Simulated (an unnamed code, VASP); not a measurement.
**One calculation of Nb, two programs**

```
Nb
1.0
     5.03098    0.00000    0.00000
    -2.51549    4.35696    0.00000
     0.00000    0.00000    2.76915
Nb
3
Direct
  0.00000 0.00000 0.00000
  0.33333 0.66667 0.50000
  0.66667 0.33333 0.50000
```

Alike in both runs: task single point; functional revPBE; k mesh 9 × 9 × 13; occupations fermi-dirac, width 0.1 eV; no spin polarisation.

```csv
,VASP,unnamed code
version,VASP 6.6.1,unnamed code
potentials or method,"VASP PAW PBE potentials, release 64 (Nb_sv)","plane waves (420 eV) with PAW, scalar-relativistic"
plane-wave cutoff (eV),520,420
valence electrons in the cell,39,39
```

|  | VASP | unnamed code | unnamed code less VASP |
| --- | --- | --- | --- |
| pressure (GPa) | -10.7 | -10.5 | +0.26 |
| traceless stress, the component that is largest in VASP (GPa) | -1.41 | -1.45 | -0.036 |

VASP's potentials were made for PBE, not for revPBE.

How long it took:

- unnamed code: 2.6 s of wall time on 2 threads of an Arm Neoverse V1, started by `dft run input.yaml --threads 2 --pin off --max-ram 5120MiB --backend cpu --events-out ev --progress --plain --runs-dir out`.

Each time is that of a single run on a shared host, so it is rough. A time includes anything else that the run computed. The unnamed code was a development build.
